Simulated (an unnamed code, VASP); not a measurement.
**Sr in VASP and in the unnamed code**

File POSCAR:

```
Sr
1.0
    4.1807002141      0.0000000000      0.0000000000
   -2.0903501071      3.6205925910      0.0000000000
    0.0000000000      0.0000000000      7.1557500000
Sr
2
Direct
    0.3333333333      0.6666666667      0.2500000000
    0.6666666667      0.3333333333      0.7500000000
```

File INCAR.step1:

```
PREC = Accurate
ENCUT = 520
ISMEAR = 0
SIGMA = 0.15
LREAL = F
LASPH = T
NELM = 100
NBANDS = 17
GGA = PE
ALGO = Normal
EDIFF = 1E-4
LWAVE = T
LCHARG = F
```

Contents of INCAR.step2:

```
PREC = Accurate
ENCUT = 520
EDIFF = 1E-6
ISMEAR = 0
SIGMA = 0.15
LREAL = F
LASPH = T
NELM = 100
ALGO = Normal
ISIF = 2
LWAVE = F
LCHARG = F
METAGGA = R2SCAN
LMIXTAU = T
NBANDS = 17
ISTART = 1
```

KPOINTS

```
Automatic mesh
0
Gamma
  12 12 8
```

Input for the unnamed code:

```yaml
crystal:
  lattice:
    - [4.1807002141, 0.0, 0.0]
    - [-2.0903501071, 3.620592591, 0.0]
    - [0.0, 0.0, 7.15575]
  atoms:
    - { symbol: Sr, position: [0.3333333333, 0.6666666667, 0.25] }
    - { symbol: Sr, position: [0.6666666667, 0.3333333333, 0.75] }
basis:
  ecutwfc: 500
kpoints:
  mp_grid: { grid: [12, 12, 8] }
hamiltonian:
  xc: r2scan
scf:
  occupations: { method: gaussian, width: 0.15 }
output:
  forces: true
  stress: true
  eigenvalues: true
```

Change from the starting cell: strain -0.030 along x and y, +0.015 along z, atoms carried along.

Alike in both runs: task single point; functional r2SCAN; k mesh 12 × 12 × 8; occupations gaussian, width 0.15 eV; no spin polarisation.

|  | VASP | unnamed code |
| --- | --- | --- |
| version | VASP 6.6.1 | unnamed code |
| potentials or method | VASP PAW PBE potentials, release 64 (Sr_sv) | scalar-relativistic, plane waves, PAW |
| plane-wave cutoff (eV) | 520 | 500 |
| valence electrons in the cell | 20 | 20 |

|  | VASP | unnamed code | unnamed code less VASP |
| --- | --- | --- | --- |
| gap on the k mesh at the Fermi level (eV) | none | none | - |
| pressure (GPa) | 0.7 | 0.7 | -0.02 |
| traceless stress, the component that is largest in VASP (GPa) | -0.64 | -0.64 | -0.001 |

VASP's potentials were made for PBE, not for r2SCAN. A gap of «none» marks a metal or a gap that the smearing closes.

How long it took:

- unnamed code: 18 s of wall time on 1 thread of an Arm Neoverse V2, started by `dft run input.yaml --threads 1 --pin off --max-ram 2560MiB --backend cpu --events-out ev --progress --plain --runs-dir out`.

Each time is that of a single run on a host shared with other jobs, which can slow it. A time includes anything else that the run computed. The unnamed code was a development build.
